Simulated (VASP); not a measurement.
# Mn2Cu (P-3m1) in VASP: further runs

Runs on Mn2Cu. Level: PBE. Tasks: single point.

Program: VASP 6.6.1. These are calculated values, not measurements. Logs are shortened: lines on timing, memory, paths and dates and some standing lists are left out, and cuts for length are marked.

### 1 The cell of the first run

Symmetry: P-3m1, No. 164, trigonal system. Conventional cell: a = 3.418 Å, b = 3.418 Å, c = 7.634 Å, α = 90.00°, β = 90.00°, γ = 120.00°. Within 3.1 Å of Mn (site symmetry 3m) lie 4 Cu at 2.35 to 2.54 Å and 4 Mn at 2.35 to 2.54 Å. Within 3.1 Å of Mn (site symmetry 3m) lie 7 Mn at 2.35 to 2.54 Å and 1 Cu at 2.54 Å. Within 3.1 Å of Cu (site symmetry 3m) lie 3 Cu at 2.35 Å and 5 Mn at 2.35 to 2.54 Å.

### 2 Single point, PBE, collinear spin, ferromagnetic start

INCAR reads:

```
PREC = Accurate ; ENCUT = 600
EDIFF = 1E-6 ; ISMEAR = 0
SIGMA = 0.1 ; LREAL = False
LASPH = True ; NELM = 200
ALGO = Normal ; ISIF = 2
LWAVE = False ; LCHARG = True
ISPIN = 2 ; MAGMOM = 4 4 4 4 0 0
LORBIT = 11 ; LMAXMIX = 4
GGA = PE ; LELF = True
LVHAR = True ; NBANDS = 50
GGA_COMPAT = False
```

KPOINTS reads:

```
regular mesh
0
Gamma
  6 6 2
```

POSCAR reads:

```
Mn2Cu
1.0
    3.4175112600      0.0000000000      0.0000000000
   -1.7087556300      2.9596515700      0.0000000000
    0.0000000000      0.0000000000      7.6335587700
Mn Cu
4 2
Direct
    0.3333333300      0.6666666700      0.7500000000
    0.3333333300      0.6666666700      0.0833333300
    0.6666666700      0.3333333300      0.9166666700
    0.6666666700      0.3333333300      0.2500000000
    0.3333333300      0.6666666700      0.4166666700
    0.6666666700      0.3333333300      0.5833333300
```

Potentials or basis: VASP PAW PBE potentials, release 64 (Mn_pv, Cu).

Run with:

```console
> cat potpaw_PBE.64/Mn_pv/POTCAR potpaw_PBE.64/Cu/POTCAR > POTCAR
> mpirun -np 1 vasp_std > vasp.out
```

OUTCAR:

```text
PREC = Accurate
   ENCUT = 600
   EDIFF = 1E-6
   ISMEAR = 0
   LREAL = False
   LASPH = True
   NELM = 200
   ISIF = 2
   ISPIN = 2
   LORBIT = 11
   GGA = PE

 ion  position               nearest neighbor table
   1  0.333  0.667  0.750-   3 2.35   6 2.35   3 2.35   6 2.35   3 2.35   6 2.35   5 2.54   2 2.54

   2  0.333  0.667  0.083-   3 2.35   3 2.35   4 2.35   4 2.35   3 2.35   4 2.35   1 2.54   5 2.54

   3  0.667  0.333  0.917-   2 2.35   2 2.35   1 2.35   1 2.35   2 2.35   1 2.35   4 2.54   6 2.54

   4  0.667  0.333  0.250-   2 2.35   5 2.35   2 2.35   5 2.35   2 2.35   5 2.35   3 2.54   6 2.54

   5  0.333  0.667  0.417-   6 2.35   6 2.35   4 2.35   4 2.35   6 2.35   4 2.35   1 2.54   2 2.54

   6  0.667  0.333  0.583-   5 2.35   5 2.35   1 2.35   1 2.35   5 2.35   1 2.35   4 2.54   3 2.54

  LATTYP: Found a hexagonal cell.
 ALAT       =     3.4175112600
 C/A-ratio  =     2.2336601665

  Lattice vectors:

 A1 = (   3.4175112600,   0.0000000000,   0.0000000000)
 A2 = (  -1.7087556300,   2.9596515700,   0.0000000000)
 A3 = (   0.0000000000,   0.0000000000,   7.6335587700)

Analysis of symmetry for initial positions (statically):
=====================================================================
 Subroutine PRICEL returns:
 Original cell was already a primitive cell.

 Routine SETGRP: Setting up the symmetry group for a
 hexagonal supercell.

 Subroutine GETGRP returns: Found 12 space group operations
 (whereof 12 operations were pure point group operations)
 out of a pool of 24 trial point group operations.

The static configuration has the point symmetry D_3d.

Analysis of symmetry for dynamics (positions and initial velocities):
=====================================================================
 Subroutine PRICEL returns:
 Original cell was already a primitive cell.

 Routine SETGRP: Setting up the symmetry group for a
 hexagonal supercell.

 Subroutine GETGRP returns: Found 12 space group operations
 (whereof 12 operations were pure point group operations)
 out of a pool of 24 trial point group operations.

The dynamic configuration has the point symmetry D_3d.

Analysis of structural, dynamic, and magnetic symmetry:
=====================================================================
 Subroutine PRICEL returns:
 Original cell was already a primitive cell.

 Routine SETGRP: Setting up the symmetry group for a
 hexagonal supercell.

 Subroutine GETGRP returns: Found 12 space group operations
 (whereof 12 operations were pure point group operations)
 out of a pool of 24 trial point group operations.

The overall configuration has the point symmetry D_3d.

 Subroutine INISYM returns: Found 12 space group operations
 (whereof 12 operations are pure point group operations),
 and found     1 'primitive' translations

----------------------------------------------------------------------------------------

                                     Primitive cell

  volume of cell :      77.2107

  direct lattice vectors                    reciprocal lattice vectors
     3.417511260  0.000000000  0.000000000     0.292610594  0.168938805  0.000000000
    -1.708755630  2.959651570  0.000000000     0.000000000  0.337877610  0.000000000
     0.000000000  0.000000000  7.633558770     0.000000000  0.000000000  0.131000498

  length of vectors
     3.417511260  3.417511261  7.633558770     0.337877610  0.337877610  0.131000498

  position of ions in fractional coordinates (direct lattice)
     0.333333330  0.666666670  0.750000000
     0.333333330  0.666666670  0.083333330
     0.666666670  0.333333330  0.916666670
     0.666666670  0.333333330  0.250000000
     0.333333330  0.666666670  0.416666670
     0.666666670  0.333333330  0.583333330

  ion indices of the primitive-cell ions
   primitive index   ion index
                 1           1
                 2           2
                 3           3
                 4           4
                 5           5
                 6           6

----------------------------------------------------------------------------------------

 KPOINTS: regular mesh

Automatic generation of k-mesh.
 Grid dimensions read from file:
 generate k-points for:    6    6    2

 Generating k-lattice:

  Cartesian coordinates                     Fractional coordinates (reciprocal lattice)
     0.048768432  0.028156468  0.000000000     0.166666667 -0.000000000  0.000000000
     0.000000000  0.056312935  0.000000000     0.000000000  0.166666667  0.000000000
     0.000000000  0.000000000  0.065500249     0.000000000  0.000000000  0.500000000

  Length of vectors
     0.056312935  0.056312935  0.065500249

  Shift w.r.t. Gamma in fractional coordinates (k-lattice)
     0.000000000  0.000000000  0.000000000

 Subroutine IBZKPT returns following result:
 ===========================================

 Found     14 irreducible k-points:

 Following reciprocal coordinates:
            Coordinates               Weight
  0.000000  0.000000  0.000000      1.000000
  0.166667  0.000000  0.000000      6.000000
  0.333333  0.000000  0.000000      6.000000
  0.500000  0.000000  0.000000      3.000000
  0.166667  0.166667  0.000000      6.000000
  0.333333  0.166667  0.000000     12.000000
  0.333333  0.333333  0.000000      2.000000
  0.000000  0.000000  0.500000      1.000000
  0.166667  0.000000  0.500000      6.000000
  0.333333  0.000000  0.500000      6.000000
  0.500000  0.000000  0.500000      3.000000
  0.166667  0.166667  0.500000      6.000000
  0.333333  0.166667  0.500000     12.000000
  0.333333  0.333333  0.500000      2.000000
   k-points           NKPTS =     14   k-points in BZ     NKDIM =     14   number of bands    NBANDS=     50
   number of dos      NEDOS =    301   number of ions     NIONS =      6
   total plane-waves  NPLWV =  50176
   dimension x,y,z NGX =    28 NGY =   28 NGZ =   64
   dimension x,y,z NGXF=    56 NGYF=   56 NGZF=  128
   ions per type =               4   2
   NGX,Y,Z   is equivalent  to a cutoff of  13.62, 13.62, 13.94 a.u.
   NGXF,Y,Z  is equivalent  to a cutoff of  27.24, 27.24, 27.88 a.u.
 SYSTEM =  unknown system
   PREC   = accura    normal or accurate (medium, high low for compatibility)
   ISTART =      0    job   : 0-new  1-cont  2-samecut
   ICHARG =      2    charge: 1-file 2-atom 10-const
   ISPIN  =      2    spin polarized calculation?
   LNONCOLLINEAR =      F non collinear calculations
   LSORBIT =      F    spin-orbit coupling
   LASPH  =      T    aspherical Exc in radial PAW
   ENCUT  =  600.0 eV  44.10 Ry    6.64 a.u.   6.83  6.83 15.25*2*pi/ulx,y,z
   NELM   =    200;   NELMIN=  2; NELMDL= -5     # of ELM steps
   EDIFF  = 0.1E-05   stopping-criterion for ELM
   LREAL  =      F    real-space projection
   EDIFFG = 0.1E-04   stopping-criterion for IOM
   NSW    =      0    number of steps for IOM
   IBRION =     -1    ionic relax: 0-MD 1-quasi-New 2-CG
   NFREE  =      0    steps in history (QN), initial steepest desc. (CG)
   ISIF   =      2    stress and relaxation
   ISYM   =      2    0-nonsym 1-usesym 2-fastsym
   POTIM  = 0.5000    time-step for ionic-motion
   TEBEG  =    0.0;   TEEND  =   0.0 temperature during run
   PSTRESS=    0.0 pullay stress
   NELECT =      74.0000    total number of electrons
   NUPDOWN=      -1.0000    fix difference up-down
   EMIN   =  10.00;   EMAX   =-10.00  energy-range for DOS
   EFERMI =   0.00;   METHOD = LEGACY
   ISMEAR =     0;   SIGMA  =   0.10  broadening in eV -4-tet -1-fermi 0-gaus
   EFERMI_NEDOS =   21; number of points for ismear=-14 and -15
   IALGO  =     38    algorithm
   IMIX   =      4    mixing-type and parameters
     AMIX     =   0.40;   BMIX     =  1.00
     AMIX_MAG =   1.60;   BMIX_MAG =  1.00
  volume/ion in A,a.u.               =      12.87        86.84
  Fermi-wavevector in a.u.,A,eV,Ry     =   1.614084  3.050177 35.446824  2.605268
  Thomas-Fermi vector in A             =   2.709050
   LORBIT       =     11    0 simple, 1 ext, 2 COOP (PROOUT), +10 PAW based schemes
   GGA     = PE    functional components
   LHFCALC =     F    Hartree Fock is set to
   AEXX    =    0.0000 exact exchange contribution
   IVDW    =     0    specifies the selected vdW correction
   LEPSILON=     F    determine dielectric tensor
   LRPA    =     F    only Hartree local field effects (RPA)
 spin polarized calculation
 Gauss-broadening in eV      SIGMA  =   0.10
  energy-cutoff  :      600.00
  volume of cell :       77.21
 maximum number of plane-waves:      2610
 NGX is ok and might be reduce to    28

 number of electron      74.0000004 magnetization      10.9573006

 number of electron      74.0000003 magnetization       2.6588231

 Free energy of the ion-electron system (eV)
  ---------------------------------------------------
  ext. energy  EPLUGINS =         0.00000000
  ---------------------------------------------------
  free energy    TOTEN  =       -39.41008895 eV

  energy without entropy =      -39.37705757  energy(sigma->0) =      -39.39357326

 E-fermi :   7.8825     XC(G=0): -12.5157

 val. band max:        7.8633885498   @ k =   0.5000   0.0000   0.5000
 cond. band min:       7.9237482795   @ k =   0.1667   0.0000   0.0000
 fundamental gap:      0.0603597298
 Fermi energy:         7.8825475606

 spin component 1

 k-point     1 :       0.0000    0.0000    0.0000
  band No.  band energies     occupation
      1     -41.3586      1.00000
      2     -41.3455      1.00000
      3     -41.2938      1.00000
      4     -41.2938      1.00000
      5     -41.2908      1.00000
      6     -41.2908      1.00000
[... 41 lines left out ...]
     48      17.0458      0.00000
     49      17.0458      0.00000

 k-point     2 :       0.1667    0.0000    0.0000
  band No.  band energies     occupation
      1     -41.3602      1.00000
      2     -41.3480      1.00000
      3     -41.2988      1.00000
      4     -41.2969      1.00000
      5     -41.2962      1.00000
      6     -41.2929      1.00000
[... 616 lines left out ...]
 k-point    14 :       0.3333    0.3333    0.5000
  band No.  band energies     occupation
      1     -41.3612      1.00000
      2     -41.3612      1.00000
      3     -41.3147      1.00000
      4     -41.3091      1.00000
      5     -41.3084      1.00000
      6     -41.3084      1.00000
[... 41 lines left out ...]
     48      10.8404      0.00000
     49      11.7009      0.00000
 Fermi energy:         7.8825475606

 spin component 2

 k-point     1 :       0.0000    0.0000    0.0000
  band No.  band energies     occupation
      1     -40.7208      1.00000
      2     -40.7208      1.00000
      3     -40.7038      1.00000
      4     -40.5216      1.00000
      5     -40.4507      1.00000
      6     -40.4507      1.00000
[... 41 lines left out ...]
     48      17.3451      0.00000
     49      17.3451      0.00000

 k-point     2 :       0.1667    0.0000    0.0000
  band No.  band energies     occupation
      1     -40.7470      1.00000
      2     -40.7326      1.00000
      3     -40.7221      1.00000
      4     -40.5030      1.00000
      5     -40.4437      1.00000
      6     -40.4395      1.00000
[... 616 lines left out ...]
 k-point    14 :       0.3333    0.3333    0.5000
  band No.  band energies     occupation
      1     -40.7931      1.00000
      2     -40.7872      1.00000
      3     -40.7872      1.00000
      4     -40.4349      1.00000
      5     -40.4349      1.00000
      6     -40.4192      1.00000
[... 41 lines left out ...]
     48      11.2705      0.00000
     49      11.8943      0.00000
 [bands above 49 left out]

------------------------ aborting loop because EDIFF is reached ----------------------------------------

  FORCE on cell =-STRESS in cart. coord.  units (eV):
  Direction    XX          YY          ZZ          XY          YZ          ZX
  --------------------------------------------------------------------------------------
  -------------------------------------------------------------------------------------
  Total        4.2981439      4.2981439      9.2905369      0.0000000      0.0000000     -0.0000000
  in kB       89.1895439     89.1895440    192.7852498      0.0000000      0.0000000     -0.0000000
  external PRESSURE =     123.7214459 kB  Pullay stress =       0.0000000 kB

 VOLUME and BASIS-vectors are now :
 -----------------------------------------------------------------------------
  energy-cutoff  :      600.00
  volume of cell :       77.21
      direct lattice vectors                 reciprocal lattice vectors
     3.417511260  0.000000000  0.000000000     0.292610594  0.168938805  0.000000000
    -1.708755630  2.959651570  0.000000000     0.000000000  0.337877610  0.000000000
     0.000000000  0.000000000  7.633558770     0.000000000  0.000000000  0.131000498

 POSITION                                       TOTAL-FORCE (eV/Angst)
 -----------------------------------------------------------------------------------
     -0.00000      1.97310      5.72517         0.000000      0.000000      1.338628
     -0.00000      1.97310      0.63613         0.000000      0.000000      0.774846
      1.70876      0.98655      6.99743         0.000000      0.000000     -0.774846
      1.70876      0.98655      1.90839        -0.000000      0.000000     -1.338628
     -0.00000      1.97310      3.18065         0.000000      0.000000      0.322591
      1.70876      0.98655      4.45291        -0.000000      0.000000     -0.322591
 -----------------------------------------------------------------------------------
    total drift:                                0.000000      0.000000      0.000000

  FREE ENERGIE OF THE ION-ELECTRON SYSTEM (eV)
  ---------------------------------------------------
  free  energy   TOTEN  =       -39.4100889522 eV

  energy  without entropy=      -39.3770575685  energy(sigma->0) =      -39.39357326

 total charge

# of ion       s       p       d       tot
------------------------------------------
    1        0.411   6.301   5.132  11.844
    2        0.437   6.325   5.192  11.953
    3        0.437   6.325   5.192  11.953
    4        0.411   6.301   5.132  11.844
    5        0.579   0.454   9.151  10.184
    6        0.579   0.454   9.151  10.184
--------------------------------------------------
tot          2.852  26.161  38.950  67.963

 magnetization (x)

# of ion       s       p       d       tot
------------------------------------------
    1        0.027   0.006   2.476   2.510
    2       -0.021  -0.008  -1.250  -1.278
    3       -0.021  -0.008  -1.250  -1.278
    4        0.027   0.006   2.476   2.510
    5       -0.018  -0.004   0.103   0.080
    6       -0.018  -0.004   0.103   0.080
--------------------------------------------------
tot         -0.023  -0.013   2.660   2.624
```

Wall time 4.7 min (1 thread of Oxide Virtual Turin-like, shared host); peak memory 0.26 GiB.

Results:

* Free energy: -39.4101 eV
* Pressure: 12.4 GPa
* Largest force: 1.339 eV/Å
* Net moment: 2.66 μB per cell
* Site moments: Mn +2.51, -1.28 (each value once); Cu +0.08 μB
* Valence electrons inside the program's atomic spheres: Mn 11.84, 11.95 (each value once); Cu 10.18

Forces in eV/Å, atoms in the order of the input:
```
Mn   0.000  0.000  1.339
Mn   0.000  0.000  0.775
Mn   0.000  0.000 -0.775
Mn   0.000  0.000 -1.339
Cu   0.000  0.000  0.323
Cu   0.000  0.000 -0.323
```

Stress tensor (GPa, compression positive):
```
 8.92  0.00  0.00
 0.00  8.92  0.00
 0.00  0.00 19.28
```

Caveat: the k points lie up to 0.41 Å⁻¹ apart; forces of over 1 eV/Å act on the atoms, so gaps and moduli don't describe the material at rest.

(Continued in part 2 of 2.)
